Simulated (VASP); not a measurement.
# Tl (P6/mmm) in VASP: notebook, part 2 of 2

VASP 6.6.1. Earlier steps stand in the parts before.

## 4. Single point, PBE

This run uses another cell than the first one, of 31.82 Å³/atom.

File INCAR:

```
PREC = Accurate ; ENCUT = 520
EDIFF = 1E-6 ; ISMEAR = 0
SIGMA = 0.1 ; LREAL = False
LASPH = True ; NELM = 80
ALGO = Fast ; ISIF = 2
LWAVE = False ; LCHARG = False
GGA = PE ; NBANDS = 26
```

File KPOINTS:

```
Automatic mesh
0
Gamma
  9 9 14
```

File POSCAR:

```
Tl
1.0
    5.7037797511      0.0000000000      0.0000000000
   -2.8518898756      4.9396181621      0.0000000000
    0.0000000000      0.0000000000      3.3880332228
Tl
3
Direct
    0.0000000000      0.0000000000      0.0000000000
    0.3333333333      0.6666666667      0.5000000000
    0.6666666667      0.3333333333      0.5000000000
```

Potentials or basis: VASP PAW PBE potentials, release 64 (Tl_d).

Run with:

```bash
> cat potpaw_PBE.64/Tl_d/POTCAR > POTCAR
> mpirun -np 1 vasp_std > vasp.out
```

OUTCAR:

```text
PREC = Accurate
   ENCUT = 520
   EDIFF = 1E-6
   ISMEAR = 0
   LREAL = False
   LASPH = True
   NELM = 80
   ISIF = 2
   GGA = PE

 ion  position               nearest neighbor table
   1  0.000  0.000  0.000-   2 3.70   3 3.70   2 3.70   3 3.70   3 3.70   3 3.70   2 3.70   2 3.70
                             3 3.70   3 3.70   2 3.70   2 3.70
   2  0.333  0.667  0.500-   3 3.29   3 3.29   3 3.29   1 3.70   1 3.70   1 3.70   1 3.70   1 3.70
                             1 3.70
   3  0.667  0.333  0.500-   2 3.29   2 3.29   2 3.29   1 3.70   1 3.70   1 3.70   1 3.70   1 3.70
                             1 3.70

  LATTYP: Found a hexagonal cell.
 ALAT       =     5.7037797511
 C/A-ratio  =     0.5939979050

  Lattice vectors:

 A1 = (   5.7037797511,   0.0000000000,   0.0000000000)
 A2 = (  -2.8518898756,   4.9396181621,   0.0000000000)
 A3 = (   0.0000000000,   0.0000000000,   3.3880332228)

Analysis of symmetry for initial positions (statically):
=====================================================================
 Subroutine PRICEL returns:
 Original cell was already a primitive cell.

 Routine SETGRP: Setting up the symmetry group for a
 hexagonal supercell.

 Subroutine GETGRP returns: Found 24 space group operations
[... 170 lines left out ...]
 val. band max:        5.5270374596   @ k =   0.3333   0.0000   0.2857
 cond. band min:       5.5633971555   @ k =   0.0000   0.0000   0.1429
 fundamental gap:      0.0363596958
 Fermi energy:         5.5451564008

 k-point     1 :       0.0000    0.0000    0.0000
  band No.  band energies     occupation
      1      -6.3288      2.00000
      2      -6.0831      2.00000
      3      -6.0338      2.00000
      4      -5.9938      2.00000
      5      -5.9938      2.00000
      6      -5.8353      2.00000
[... 685 lines left out ...]
     25      12.1704      0.00000
     26      12.4463      0.00000

 [... further k-points ...]

------------------------ aborting loop because EDIFF is reached ----------------------------------------

  FORCE on cell =-STRESS in cart. coord.  units (eV):
  Direction    XX          YY          ZZ          XY          YZ          ZX
  --------------------------------------------------------------------------------------
  -------------------------------------------------------------------------------------
  Total       -0.0740391     -0.0740391     -0.0413716      0.0000000      0.0000000      0.0000000
  in kB       -1.2427047     -1.2427047     -0.6943992      0.0000000      0.0000000      0.0000000
  external PRESSURE =      -1.0599362 kB  Pullay stress =       0.0000000 kB

 VOLUME and BASIS-vectors are now :
 -----------------------------------------------------------------------------
  energy-cutoff  :      520.00
  volume of cell :       95.46
      direct lattice vectors                 reciprocal lattice vectors
     5.703779751  0.000000000  0.000000000     0.175322338  0.101222399  0.000000000
    -2.851889876  4.939618162  0.000000000     0.000000000  0.202444798  0.000000000
     0.000000000  0.000000000  3.388033223     0.000000000  0.000000000  0.295156492

 POSITION                                       TOTAL-FORCE (eV/Angst)
 -----------------------------------------------------------------------------------
      0.00000      0.00000      0.00000        -0.000000      0.000000      0.000000
     -0.00000      3.29308      1.69402         0.000000     -0.000000      0.000000
      2.85189      1.64654      1.69402        -0.000000      0.000000     -0.000000
 -----------------------------------------------------------------------------------
    total drift:                                0.000000      0.000000     -0.000000

  FREE ENERGIE OF THE ION-ELECTRON SYSTEM (eV)
  ---------------------------------------------------
  free  energy   TOTEN  =        -6.6483418851 eV

  energy  without entropy=       -6.6417112968  energy(sigma->0) =       -6.64502659
```

OSZICAR:

```text
N       E                     dE             d eps       ncg     rms          rms(c)
DAV:   1     0.205649289261E+03    0.20565E+03   -0.20460E+04  5048   0.136E+03
DAV:   2    -0.232949950654E+01   -0.20798E+03   -0.20497E+03  5414   0.308E+02
DAV:   3    -0.667945783457E+01   -0.43500E+01   -0.43214E+01  5712   0.384E+01
DAV:   4    -0.671050746034E+01   -0.31050E-01   -0.31036E-01  5508   0.338E+00
DAV:   5    -0.671095713359E+01   -0.44967E-03   -0.44967E-03  5482   0.430E-01    0.277E+00
RMM:   6    -0.665738661887E+01    0.53571E-01   -0.10080E-01  5021   0.192E+00    0.196E+00
RMM:   7    -0.664892928342E+01    0.84573E-02   -0.53928E-02  5169   0.150E+00    0.812E-01
RMM:   8    -0.664836985519E+01    0.55943E-03   -0.43324E-03  5217   0.405E-01    0.831E-02
RMM:   9    -0.664833711999E+01    0.32735E-04   -0.23789E-04  5518   0.106E-01    0.278E-02
RMM:  10    -0.664834145264E+01   -0.43326E-05   -0.28393E-05  5458   0.432E-02    0.529E-03
RMM:  11    -0.664834188510E+01   -0.43246E-06   -0.67344E-06  4355   0.183E-02
   1 F= -.66483419E+01 E0= -.66450266E+01  d E =-.663059E-02
```

stdout:

```text
POSCAR found type information on POSCAR Tl
 POSCAR found :  1 types and       3 ions
 scaLAPACK will be used
 LDA part: xc-table for (Slater+PW92), standard interpolation
 POSCAR, INCAR and KPOINTS ok, starting setup
 FFT: planning ... GRIDC
 FFT: planning ... GRID_SOFT
 FFT: planning ... GRID
 WAVECAR not read
 entering main loop
```

Run time: 72 s. Hardware: 1 thread of Intel Xeon 6975P-C (Granite Rapids), shared host; peak memory 0.33 GiB.

What came out:

```yaml
Free_energy: -6.6483 eV
Pressure: -0.1 GPa
Band_gap_on_the_k_mesh: zero (an odd number of electrons rules out a gap without spin polarisation)
```

Caveat: spin-orbit coupling is left out, which moves the levels of the heavy elements.

## 5. The runs side by side

```csv
cell,k mesh,further INCAR settings,gap on the mesh (eV),pressure (GPa)
"a = 5.820, b = 5.820, c = 3.568 Å, angles 90.0, 90.0, 120.0°, 3 atoms",6 × 6 × 6,ALGO = Fast; EDIFF = 1e-06; NBANDS = 26,none,-2.1
"a = 5.704, b = 5.704, c = 3.388 Å, angles 90.0, 90.0, 120.0°, 3 atoms",9 × 9 × 14,ALGO = Fast; EDIFF = 1e-07; NBANDS = 26,none,-0.1
"a = 5.704, b = 5.704, c = 3.388 Å, angles 90.0, 90.0, 120.0°, 3 atoms",9 × 9 × 14,ALGO = Fast; EDIFF = 1e-06; NBANDS = 26,none,-0.1
```

Alike in all rows: task single point; level PBE; potentials or basis VASP PAW PBE potentials, release 64 (Tl_d); no spin polarisation; cutoff (eV) 520; smearing gaussian 0.1 eV.

Caveats: spin-orbit coupling is left out, which moves the levels of the heavy elements.

Total energies depend on the potentials used, so only differences within one code and one set of settings carry meaning.

The gap in the log of VASP goes by the Fermi energy; the results here count the filled bands.